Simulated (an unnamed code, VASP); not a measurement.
**Two plane-wave programs on Sr4Hf3O10**

Contents of INCAR:

```
SYSTEM = Sr4Hf3O10
ALGO = Normal ; DIPOL = 0.5 0.5 0.500
EDIFF = 1E-6 ; ENCUT = 520
GGA = PS ; GGA_COMPAT = .FALSE.
IDIPOL = 3 ; ISIF = 2
ISMEAR = 0 ; LASPH = .TRUE.
LCHARG = .TRUE. ; LDIPOL = .TRUE.
LELF = .TRUE. ; LREAL = .FALSE.
LVACPOTAV = .TRUE. ; LVHAR = .TRUE.
LWAVE = .FALSE. ; NBANDS = 79
NELM = 120 ; NELMDL = -8
PREC = Accurate ; SIGMA = 0.03
```

File KPOINTS:

```
k-points
0
G
  6 6 1
  0 0 0
```

File POSCAR:

```
Sr4Hf3O10
1.0
    4.1063486223      0.0000000000      0.0000000000
    0.0000000000      4.1063486223      0.0000000000
    0.0000000000      0.0000000000     26.3190458670
Sr O Hf
4 10 3
Direct
    0.0000000000      0.0000000000      0.2659670884
    0.0000000000      0.0000000000      0.4219890295
    0.0000000000      0.0000000000      0.5780109705
    0.0000000000      0.0000000000      0.7340329116
    0.5000000000      0.5000000000      0.2659670884
    0.0000000000      0.5000000000      0.3439780590
    0.5000000000      0.0000000000      0.3439780590
    0.5000000000      0.5000000000      0.4219890295
    0.0000000000      0.5000000000      0.5000000000
    0.5000000000      0.0000000000      0.5000000000
    0.5000000000      0.5000000000      0.5780109705
    0.0000000000      0.5000000000      0.6560219410
    0.5000000000      0.0000000000      0.6560219410
    0.5000000000      0.5000000000      0.7340329116
    0.5000000000      0.5000000000      0.3439780590
    0.5000000000      0.5000000000      0.5000000000
    0.5000000000      0.5000000000      0.6560219410
```

Input for the unnamed code:

```yaml
crystal:
  lattice:
    - [4.1063486223, 0.0, 0.0]
    - [0.0, 4.1063486223, 0.0]
    - [0.0, 0.0, 26.319045867]
  atoms:
    - { symbol: Sr, position: [0.0, 0.0, 0.2659670884] }
    - { symbol: O, position: [0.5, 0.5, 0.2659670884] }
    - { symbol: Hf, position: [0.5, 0.5, 0.343978059] }
    - { symbol: O, position: [0.0, 0.5, 0.343978059] }
    - { symbol: O, position: [0.5, 0.0, 0.343978059] }
    - { symbol: Sr, position: [0.0, 0.0, 0.4219890295] }
    - { symbol: O, position: [0.5, 0.5, 0.4219890295] }
    - { symbol: Hf, position: [0.5, 0.5, 0.5] }
    - { symbol: O, position: [0.0, 0.5, 0.5] }
    - { symbol: O, position: [0.5, 0.0, 0.5] }
    - { symbol: Sr, position: [0.0, 0.0, 0.5780109705] }
    - { symbol: O, position: [0.5, 0.5, 0.5780109705] }
    - { symbol: Hf, position: [0.5, 0.5, 0.656021941] }
    - { symbol: O, position: [0.0, 0.5, 0.656021941] }
    - { symbol: O, position: [0.5, 0.0, 0.656021941] }
    - { symbol: Sr, position: [0.0, 0.0, 0.7340329116] }
    - { symbol: O, position: [0.5, 0.5, 0.7340329116] }
basis:
  ecutwfc: 420
kpoints:
  mp_grid: { grid: [6, 6, 1] }
hamiltonian:
  xc: pbesol
  pseudopotentials: { kind: paw, paw: { folder: soft_1 } }
scf:
  occupations: { method: gaussian, width: 0.03 }
  n_extra_bands: 11
  max_iter: 160
output:
  forces: true
  eigenvalues: true
efield:
  axis: 3
  dipole_correction: true
```

Alike in both runs: task single point; functional PBEsol; k mesh 6 × 6 × 1; occupations gaussian, width 0.03 eV; no spin polarisation.

```csv
,VASP,unnamed code
version,VASP 6.6.1,unnamed code
potentials or method,"VASP PAW PBE potentials, release 64 (Sr_sv, O, Hf_pv)","scalar-relativistic, plane waves, PAW"
plane-wave cutoff (eV),520,420
valence electrons in the cell,130,178
```

|  | VASP | unnamed code | unnamed code less VASP |
| --- | --- | --- | --- |
| gap on the k mesh at the Fermi level (eV) | 2.20 | 2.22 | +0.020 |
| least direct gap on the mesh (eV) | 2.46 | 2.37 | -0.088 |
| rms of the force components (eV/Å) | 0.399 | 0.416 | +0.0170 |

VASP's potentials were made for PBE, not for PBEsol, and the unnamed code warns of the same on its side. VASP's potentials hold 130 valence electrons a cell and the unnamed code's 178, so a difference there can come from the potentials and not from the codes.

Spin-orbit coupling is off throughout.

Run times:

|  | unnamed code | VASP |
| --- | --- | --- |
| wall time | 5.9 s | not given |
| run on | 2 threads | 1 core |
| processor | AMD EPYC 7R13 (Zen 3) | virtual AMD Turin |
| GPUs | 1 NVIDIA H100 GPU | none |
| launch command | not recorded | `mpirun -np 1 vasp_std > vasp.out` |

Each run was timed once on a shared host, so it is rough. A time includes anything else that the run computed. The unnamed code was a development build. These times show the scale of the cost.
